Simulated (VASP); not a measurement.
Here is a VASP 6.6.1 calculation.

Contents of INCAR:

```
PREC     = Accurate       # precision mode
ENCUT    = 600            # plane-wave cutoff, eV
EDIFF    = 1E-7           # SCF threshold, eV
ISMEAR   = 0              # smearing method
SIGMA    = 0.01           # smearing width, eV
LREAL    = False          # projectors in reciprocal space
LASPH    = True           # aspherical terms in the spheres
NELM     = 120            # most SCF steps
ALGO     = Normal         # electronic algorithm
ISIF     = 3              # what is computed and relaxed
LWAVE    = False          # write WAVECAR
LCHARG   = False          # write CHGCAR
GGA      = CA             # functional
IBRION   = 2              # ionic algorithm
NSW      = 80             # ionic steps
EDIFFG   = -0.001         # ionic threshold
GGA_COMPAT= False        
NELMIN   = 4
```

Contents of KPOINTS:

```
regular mesh
0
Gamma
  12 12 6
```

The input POSCAR:

```
AlN
1.0
    3.0887697108      0.0000000000      0.0000000000
   -1.5443848554      2.6749530360      0.0000000000
    0.0000000000      0.0000000000      4.9432751879
Al N
2 2
Direct
    0.3333333333      0.6666666667     -0.0009915366
    0.6666666667      0.3333333333      0.4990084634
    0.3333333333      0.6666666667      0.3809915366
    0.6666666667      0.3333333333      0.8809915366
```

Potentials or basis: VASP PAW LDA potentials, release 64 (Al, N).

Launch:

```console
$ cat potpaw_LDA.64/Al/POTCAR potpaw_LDA.64/N/POTCAR > POTCAR
$ mpirun -np 1 vasp_std > vasp.out
```

(1) Predict the relaxed volume.

(2) What does it give for the space group after relaxing (to 0.1 Å)?

(3) Estimate the band gap on the k mesh.

Answers

(1) 10.24 Å³/atom.

(2) P6_3mc (No. 186).

(3) 4.40 eV.

Run time: the LDA cell relaxation behind this (4 atoms in its input) took 2.2 min (wall time) on one MPI rank of Intel Xeon 8481C. The host was shared with other jobs, which can slow a run.
